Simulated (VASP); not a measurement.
# GaN (I-4m2) in VASP: a series of runs

The runs below take GaN through G0W0 quasiparticle levels, dielectric tensor, with PBE, r2SCAN.

All numbers are computed with VASP 6.6.1; they aren't measurements. Logs are shortened: lines on timing, memory, paths and dates and some standing lists are left out, and cuts for length are marked.

## (1) The cell of the first run

Symmetry: I-4m2, No. 119, tetragonal system. The conventional cell has a = 3.244 Å, b = 3.244 Å, c = 4.398 Å, α = 90.00°, β = 90.00°, γ = 90.00°. Within 2.6 Å of Ga (site symmetry -4m2) lie 4 N at 1.96 Å. N (site symmetry -4m2) has 4 Ga at 1.96 Å within 2.6 Å.

## (2) G0W0 quasiparticle levels, PBE

File POSCAR:

```
GaN
1.0
    0.0000000000      2.2939315919      2.1991652385
    2.2939315919      0.0000000000      2.1991652385
    2.2939315919      2.2939315919      0.0000000000
Ga N
1 1
Direct
    0.0000000000      0.0000000000      0.0000000000
    0.2500000000      0.2500000000      0.2500000000
```

File INCAR.step1:

```
SYSTEM = GaN
PREC = Accurate
ENCUT = 500
EDIFF = 1E-8
ISMEAR = 0
SIGMA = 0.01
LREAL = .FALSE.
LASPH = .TRUE.
NELM = 60
ALGO = Normal
LWAVE = .TRUE.
LCHARG = .FALSE.
GGA = PE
```

File INCAR.step2:

```
SYSTEM = GaN
PREC = Accurate
ENCUT = 500
EDIFF = 1E-8
ISMEAR = 0
SIGMA = 0.01
LREAL = .FALSE.
LASPH = .TRUE.
NELM = 1
ALGO = Exact
LWAVE = .TRUE.
LCHARG = .FALSE.
GGA = PE
NBANDS = 105
LOPTICS = .TRUE.
ISTART = 1
```

File INCAR.step3:

```
SYSTEM = GaN
PREC = Accurate
ENCUT = 500
EDIFF = 1E-8
ISMEAR = 0
SIGMA = 0.01
LREAL = .FALSE.
LASPH = .TRUE.
ALGO = EVGW0
LWAVE = .FALSE.
LCHARG = .FALSE.
GGA = PE
NELMGW = 1
NBANDS = 105
ENCUTGW = 150.0
NOMEGA = 96
PRECFOCK = Fast
ISTART = 1
NBANDSGW = 17
OMEGAMAX = 20
```

File KPOINTS:

```
Automatic mesh
0
G
  6 6 6
  0 0 0
```

Potentials or basis: VASP PAW PBE potentials, release 64 (Ga_d_GW, N_GW).

Started as:

```sh
$ cat potpaw_PBE.64/Ga_d_GW/POTCAR potpaw_PBE.64/N_GW/POTCAR > POTCAR
$ cp INCAR.step1 INCAR
$ mpirun -np 1 vasp_std > vasp.out
$ cp INCAR.step2 INCAR
$ mpirun -np 1 vasp_std > vasp.out
$ cp INCAR.step3 INCAR
$ mpirun -np 1 vasp_std > vasp.out
```

OUTCAR:

```text
SYSTEM = GaN
   PREC = Accurate
   ENCUT = 500
   EDIFF = 1E-8
   ISMEAR = 0
   LREAL = .FALSE.
   LASPH = .TRUE.
   GGA = PE
   NELMGW = 1
   ENCUTGW = 150.0
   PRECFOCK = Fast
   ISTART = 1

 ion  position               nearest neighbor table
   1  0.000  0.000  0.000-   2 1.96   2 1.96   2 1.96   2 1.96
   2  0.250  0.250  0.250-   1 1.96   1 1.96   1 1.96   1 1.96

  LATTYP: Found a body centered tetragonal cell.
 ALAT       =     3.2441091684
 C/A-ratio  =     1.3557899099

  Lattice vectors:

 A1 = (   0.0000000000,  -2.2939315919,  -2.1991652385)
 A2 = (   0.0000000000,   2.2939315919,  -2.1991652385)
 A3 = (   2.2939315919,   0.0000000000,   2.1991652385)

Analysis of symmetry for initial positions (statically):
=====================================================================
 Subroutine PRICEL returns:
 Original cell was already a primitive cell.

 Routine SETGRP: Setting up the symmetry group for a
 body centered tetragonal supercell.

 Subroutine GETGRP returns: Found  8 space group operations
 (whereof  8 operations were pure point group operations)
 out of a pool of 16 trial point group operations.

The static configuration has the point symmetry D_2d.

Analysis of symmetry for dynamics (positions and initial velocities):
=====================================================================
 Subroutine PRICEL returns:
 Original cell was already a primitive cell.

 Routine SETGRP: Setting up the symmetry group for a
 body centered tetragonal supercell.

 Subroutine GETGRP returns: Found  8 space group operations
 (whereof  8 operations were pure point group operations)
 out of a pool of 16 trial point group operations.

The dynamic configuration has the point symmetry D_2d.

 Subroutine INISYM returns: Found  8 space group operations
 (whereof  8 operations are pure point group operations),
 and found     1 'primitive' translations

----------------------------------------------------------------------------------------

                                     Primitive cell

  volume of cell :      23.1446

  direct lattice vectors                    reciprocal lattice vectors
     0.000000000  2.293931592  2.199165239    -0.217966395  0.217966395  0.227358996
     2.293931592  0.000000000  2.199165239     0.217966395 -0.217966395  0.227358996
     2.293931592  2.293931592  0.000000000     0.217966395  0.217966395 -0.227358996

  length of vectors
     3.177805830  3.177805830  3.244109168     0.383028474  0.383028474  0.383028474

  position of ions in fractional coordinates (direct lattice)
     0.000000000  0.000000000  0.000000000
     0.250000000  0.250000000  0.250000000

  ion indices of the primitive-cell ions
   primitive index   ion index
                 1           1
                 2           2

----------------------------------------------------------------------------------------

 KPOINTS: Automatic mesh

Automatic generation of k-mesh.
 Grid dimensions read from file:
 generate k-points for:    6    6    6

 Generating k-lattice:

  Cartesian coordinates                     Fractional coordinates (reciprocal lattice)
    -0.036327733  0.036327733  0.037893166     0.166666667  0.000000000  0.000000000
     0.036327733 -0.036327733  0.037893166     0.000000000  0.166666667  0.000000000
     0.036327733  0.036327733 -0.037893166     0.000000000  0.000000000  0.166666667

  Length of vectors
     0.063838079  0.063838079  0.063838079

  Shift w.r.t. Gamma in fractional coordinates (k-lattice)
     0.000000000  0.000000000  0.000000000

 Subroutine IBZKPT returns following result:
 ===========================================

 Found     30 irreducible k-points:

 Following reciprocal coordinates:
            Coordinates               Weight
  0.000000  0.000000  0.000000      1.000000
  0.166667  0.000000  0.000000      8.000000
  0.333333  0.000000  0.000000      8.000000
  0.500000  0.000000  0.000000      4.000000
  0.166667  0.166667  0.000000      2.000000
  0.333333  0.166667  0.000000      8.000000
[... 16 lines left out ...]
  0.333333  0.000000  0.333333      4.000000
  0.500000 -0.000000  0.333333     16.000000
 [... further k-points ...]
   k-points           NKPTS =     30   k-points in BZ     NKDIM =    216   number of bands    NBANDS=    105
   number of dos      NEDOS =    301   number of ions     NIONS =      2
   total plane-waves  NPLWV =  13824
   dimension x,y,z NGX =    24 NGY =   24 NGZ =   24
   dimension x,y,z NGXF=    48 NGYF=   48 NGZF=   48
   ions per type =               1   1
   NGX,Y,Z   is equivalent  to a cutoff of  12.56, 12.56, 12.30 a.u.
   NGXF,Y,Z  is equivalent  to a cutoff of  25.11, 25.11, 24.60 a.u.
 SYSTEM =  GaN
   PREC   = accura    normal or accurate (medium, high low for compatibility)
   ISTART =      1    job   : 0-new  1-cont  2-samecut
   ICHARG =      0    charge: 1-file 2-atom 10-const
   ISPIN  =      1    spin polarized calculation?
   LNONCOLLINEAR =      F non collinear calculations
   LSORBIT =      F    spin-orbit coupling
   LASPH  =      T    aspherical Exc in radial PAW
   ENCUT  =  500.0 eV  36.75 Ry    6.06 a.u.   5.79  5.79  5.91*2*pi/ulx,y,z
   NELM   =     60;   NELMIN=  2; NELMDL=  0     # of ELM steps
   EDIFF  = 0.1E-07   stopping-criterion for ELM
   LREAL  =      F    real-space projection
   EDIFFG = 0.1E-06   stopping-criterion for IOM
   NSW    =      0    number of steps for IOM
   IBRION =     -1    ionic relax: 0-MD 1-quasi-New 2-CG
   NFREE  =      0    steps in history (QN), initial steepest desc. (CG)
   ISIF   =      0    stress and relaxation
   ISYM   =      3    0-nonsym 1-usesym 2-fastsym
   POTIM  = 0.5000    time-step for ionic-motion
   TEBEG  =    0.0;   TEEND  =   0.0 temperature during run
   PSTRESS=    0.0 pullay stress
   NELECT =      18.0000    total number of electrons
   NUPDOWN=      -1.0000    fix difference up-down
   EMIN   =  10.00;   EMAX   =-10.00  energy-range for DOS
   EFERMI =   0.00;   METHOD = LEGACY
   ISMEAR =     0;   SIGMA  =   0.01  broadening in eV -4-tet -1-fermi 0-gaus
   EFERMI_NEDOS =   21; number of points for ismear=-14 and -15
   IALGO  =     38    algorithm
   IMIX   =      4    mixing-type and parameters
     AMIX     =   0.40;   BMIX     =  1.00
     AMIX_MAG =   1.60;   BMIX_MAG =  1.00
  volume/ion in A,a.u.               =      11.57        78.09
  Fermi-wavevector in a.u.,A,eV,Ry     =   1.505507  2.844995 30.838297  2.266551
  Thomas-Fermi vector in A             =   2.616347
   LORBIT       =      0    0 simple, 1 ext, 2 COOP (PROOUT), +10 PAW based schemes
   GGA     = PE    functional components
   LHFCALC =     T    Hartree Fock is set to
   PRECFOCK=fast      Normal, Fast or Accurate (Low or Medium for compatibility)
   ENCUT4O =  -1.0   cutoff for four orbital integrals eV
   NKREDX  =     1    reduce k-point grid by
   NKREDY  =     1    reduce k-point grid by
   NKREDZ  =     1    reduce k-point grid by
   AEXX    =    1.0000 exact exchange contribution
   HFSCREEN=    0.0000 screening length (either q_TF or 0.3 A-1)
   HFSCREENC=   0.0000 screening length for correlation (either q_TF or 0.3 A-1)
   ENCUTFOCK=  -1.0 apply spherical cutoff to Coloumb kernel
   IVDW    =     0    specifies the selected vdW correction
   LEPSILON=     F    determine dielectric tensor
   LRPA    =     F    only Hartree local field effects (RPA)
   LRPAFORCE           =     F    calculate RPA forces
   ENCUTGW             = 150.0    cutoff for response function in eV
   ENCUTGWSOFT         = 120.0    soft cutoff for Coulomb kernel in GW response function in eV
   ENCUTLF             =  -1.0    cutoff for local field effects
   NELMGW              =     1    number of iterations in solving QP/BSE equation
   NELMHF              =     1    number of iterations in the inner HF iteration
   NKREDLFX            =     1    NKREDLFY  =   1   NKREDLFZ  =   1
 non-spin polarized calculation
 Gauss-broadening in eV      SIGMA  =   0.01
  energy-cutoff  :      500.00
  volume of cell :       23.14
 maximum number of plane-waves:       596
  NGX = 14; NGY = 14; NGZ = 14
   NGX = 11   NGY = 11   NGZ = 11
 maximum number of plane-waves:       105
 NGX is ok and might be reduce to    14

 QP shifts <psi_nk| G(iteration)W_0 |psi_nk>: iteration 1
 for sc-GW calculations column KS-energies equals QP-energies in previous step
 and V_xc(KS)=  KS-energies - (<T + V_ion + V_H > + <T+V_H+V_ion>^1  + <V_x>^1)

 k-point   1 :       0.0000    0.0000    0.0000
  band No.  KS-energies  QP-energies   sigma(KS)   V_xc(KS)     V^pw_x(r,r')   Z            occupation Imag(sigma)

      1     -10.8506     -11.8579     -16.3925     -14.8467     -24.5548       0.6517       2.0000       0.9698
      2      -8.5166     -11.3928     -25.4629     -21.4856     -34.7892       0.7232       2.0000       0.1668
      3      -8.5166     -11.3928     -25.4629     -21.4856     -34.7892       0.7232       2.0000       0.1668
      4      -8.4744     -11.3498     -25.4981     -21.5207     -34.8484       0.7230       2.0000       0.1680
      5      -8.1990     -11.1735     -25.8863     -21.8044     -35.1827       0.7287       2.0000       0.1124
      6      -8.1990     -11.1735     -25.8863     -21.8044     -35.1827       0.7287       2.0000       0.1124
[... 9 lines left out ...]
     16      23.2447      23.4334      -9.2648      -9.5064      -2.9573       0.7809       0.0000      -0.6311
     17      23.9052      24.5307     -11.2166     -12.0158      -5.4932       0.7827       0.0000      -0.3905

 k-point   2 :       0.1667    0.0000    0.0000
  band No.  KS-energies  QP-energies   sigma(KS)   V_xc(KS)     V^pw_x(r,r')   Z            occupation Imag(sigma)

      1     -10.5771     -11.6788     -17.0787     -15.4141     -25.2873       0.6618       2.0000       0.9261
      2      -8.4842     -11.3658     -25.5054     -21.5231     -34.8372       0.7236       2.0000       0.1655
      3      -8.4590     -11.3395     -25.5092     -21.5283     -34.8483       0.7236       2.0000       0.1672
      4      -8.3687     -11.1547     -24.9241     -21.0795     -34.1219       0.7246       2.0000       0.2064
      5      -8.2008     -11.1764     -25.8801     -21.7985     -35.1727       0.7290       2.0000       0.1145
      6      -8.1980     -11.1678     -25.8654     -21.7900     -35.1676       0.7287       2.0000       0.1132
[... 9 lines left out ...]
     16      22.4749      22.8016      -9.6744     -10.0923      -3.7328       0.7818       0.0000      -0.4499
     17      25.3645      25.9939      -9.6883     -10.4977      -3.0436       0.7776       0.0000      -0.7401

 k-point   3 :       0.3333    0.0000    0.0000
  band No.  KS-energies  QP-energies   sigma(KS)   V_xc(KS)     V^pw_x(r,r')   Z            occupation Imag(sigma)

      1     -10.1372     -11.6106     -19.3998     -17.2185     -27.9233       0.6755       2.0000       0.7347
      2      -8.4425     -11.3332     -25.5502     -21.5567     -34.8785       0.7238       2.0000       0.1601
      3      -8.4126     -11.3095     -25.5905     -21.5914     -34.9323       0.7244       2.0000       0.1595
      4      -8.1896     -11.1647     -25.9155     -21.8342     -35.2336       0.7290       2.0000       0.1182
      5      -8.1693     -11.1411     -25.9124     -21.8370     -35.2363       0.7292       2.0000       0.1170
      6      -7.6974     -10.0706     -23.1183     -19.8372     -31.8050       0.7233       2.0000       0.3436
[... 9 lines left out ...]
     16      22.6159      23.0730     -10.4564     -11.0462      -4.4037       0.7752       0.0000      -0.4418
     17      28.3829      29.1414     -10.8485     -11.8133      -3.6561       0.7861       0.0000      -1.0961

 k-point   4 :       0.5000    0.0000    0.0000
  band No.  KS-energies  QP-energies   sigma(KS)   V_xc(KS)     V^pw_x(r,r')   Z            occupation Imag(sigma)

      1     -10.0018     -11.7161     -20.6566     -18.1583     -29.3873       0.6862       2.0000       0.6259
      2      -8.4351     -11.3304     -25.5480     -21.5512     -34.8681       0.7244       2.0000       0.1570
      3      -8.4042     -11.3062     -25.5949     -21.5904     -34.9255       0.7247       2.0000       0.1551
      4      -8.1675     -11.1437     -25.9563     -21.8750     -35.2954       0.7292       2.0000       0.1209
      5      -8.1405     -11.1166     -25.9641     -21.8868     -35.3060       0.7299       2.0000       0.1193
      6      -6.9345      -9.0879     -22.8817     -19.8927     -31.3799       0.7204       2.0000       0.3770
[... 374 lines left out ...]
      3      -8.3105     -11.2430     -25.7554     -21.7197     -35.1219       0.7266       2.0000       0.1513
      4      -8.2104     -11.1621     -25.9134     -21.8601     -35.2888       0.7282       2.0000       0.1442
      5      -8.1490     -11.1227     -25.9238     -21.8488     -35.2503       0.7298       2.0000       0.1168
      6      -6.2184      -8.1228     -22.3866     -19.7338     -30.6266       0.7179       2.0000       0.4064
[... 9 lines left out ...]
     16      27.5122      28.2923     -11.5693     -12.5744      -4.3997       0.7763       0.0000      -1.0623
     17      29.2599      30.1718     -11.2422     -12.3941      -4.5191       0.7916       0.0000      -0.9264

 k-point  23 :       0.3333    0.0000    0.3333
  band No.  KS-energies  QP-energies   sigma(KS)   V_xc(KS)     V^pw_x(r,r')   Z            occupation Imag(sigma)

      1      -9.9774     -11.6359     -20.4019     -17.9891     -29.0819       0.6874       2.0000       0.6572
      2      -8.3664     -11.2642     -25.3478     -21.3604     -34.5588       0.7267       2.0000       0.1440
      3      -8.2972     -11.2169     -25.7732     -21.7536     -35.1555       0.7264       2.0000       0.1585
      4      -8.2808     -11.2078     -25.8049     -21.7752     -35.1883       0.7264       2.0000       0.1559
      5      -8.1497     -11.1322     -25.9577     -21.8731     -35.2762       0.7302       2.0000       0.1139
      6      -7.5031      -9.6952     -22.3815     -19.3340     -30.8560       0.7193       2.0000       0.3825
[... 9 lines left out ...]
     16      28.2163      28.9782     -11.2467     -12.2173      -4.5471       0.7849       0.0000      -0.9227
     17      29.8673      30.3100      -9.5857     -10.1418      -2.7726       0.7962       0.0000      -1.0860

 k-point  24 :       0.5000   -0.0000    0.3333
  band No.  KS-energies  QP-energies   sigma(KS)   V_xc(KS)     V^pw_x(r,r')   Z            occupation Imag(sigma)

      1      -9.8734     -11.7314     -21.4609     -18.7733     -30.3201       0.6913       2.0000       0.5611
      2      -8.3843     -11.2847     -25.4153     -21.4212     -34.6580       0.7262       2.0000       0.1464
      3      -8.2686     -11.2042     -25.7836     -21.7472     -35.1482       0.7273       2.0000       0.1479
      4      -8.2518     -11.1909     -25.8397     -21.7976     -35.2123       0.7271       2.0000       0.1486
      5      -8.1467     -11.1292     -25.9642     -21.8817     -35.2936       0.7306       2.0000       0.1164
      6      -6.7073      -8.6835     -22.1492     -19.3978     -30.4236       0.7182       2.0000       0.4133
[... 9 lines left out ...]
     16      27.2919      28.0101     -11.1960     -12.1092      -4.4614       0.7865       0.0000      -0.8905
     17      29.5989      30.1985      -9.8381     -10.5946      -3.1976       0.7924       0.0000      -0.9516

 [... further k-points ...]
```

Wall time 13 min (1 thread of Intel Xeon Platinum 8375C at 2.90GHz (Ice Lake), shared host); peak memory 0.58 GiB.

Results:

```
Quasiparticle gap                                   : 2.62 eV
Least direct quasiparticle gap                      : 2.62 eV
Band gap of the starting levels on the mesh         : 1.53 eV
Least direct gap of the starting levels on the mesh : 1.53 eV
```

Caveat: the k points lie up to 0.40 Å⁻¹ apart; bands, screening cutoff and mesh are small and nothing is extrapolated, so the quasiparticle values aren't converged; the structure was generated, so it needn't be the stable form of GaN.

[end of part 1 of 2]
